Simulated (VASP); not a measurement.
Crystal: CaO.

```
Ca O
1.0
     0.00000    2.39755    2.39755
     2.39755    0.00000    2.39755
     2.39755    2.39755    0.00000
Ca O
1 1
Cartesian
  0.0000 0.0000 0.0000
  2.3975 2.3975 2.3975
```

Base run:

* Program: VASP 6.6.1
* Functional: r2SCAN
* Potentials or basis: VASP PAW PBE potentials, release 64 (Ca_sv, O)
* Cutoff: 660 eV
* k mesh: 6 × 6 × 6
* Occupations: gaussian, width 0.01 eV
* Spin: no spin polarisation

Its results: band gap on the k mesh 4.19 eV (least direct gap 4.56 eV); pressure 0.9 GPa.

Task: The run is repeated on the same cell with these changes: functional from r2SCAN to LDA; potentials or basis from VASP PAW PBE potentials, release 64 (Ca_sv, O) to VASP PAW LDA potentials, release 64 (Ca_sv, O); cutoff from 660 eV to 600 eV. What comes out?

Result: Band gap on the k mesh 3.46 eV (least direct gap 3.83 eV); pressure -5.6 GPa.

Caveats: the PAW data sets were made with another functional, which shifts forces and pressure a little (at least some runs); the cell stands under tension (at least some runs).

A k mesh can miss the band edges.

Wall-clock times with 2 atoms in the input: LDA single point, 8.5 s; r2SCAN single point, 38 s. They ran on one MPI rank of Intel Xeon 8481C. Launch command: `mpirun -np 1 vasp_std > vasp.out`. Each time covers all that its run computed. The hosts were shared, so the times are rough.
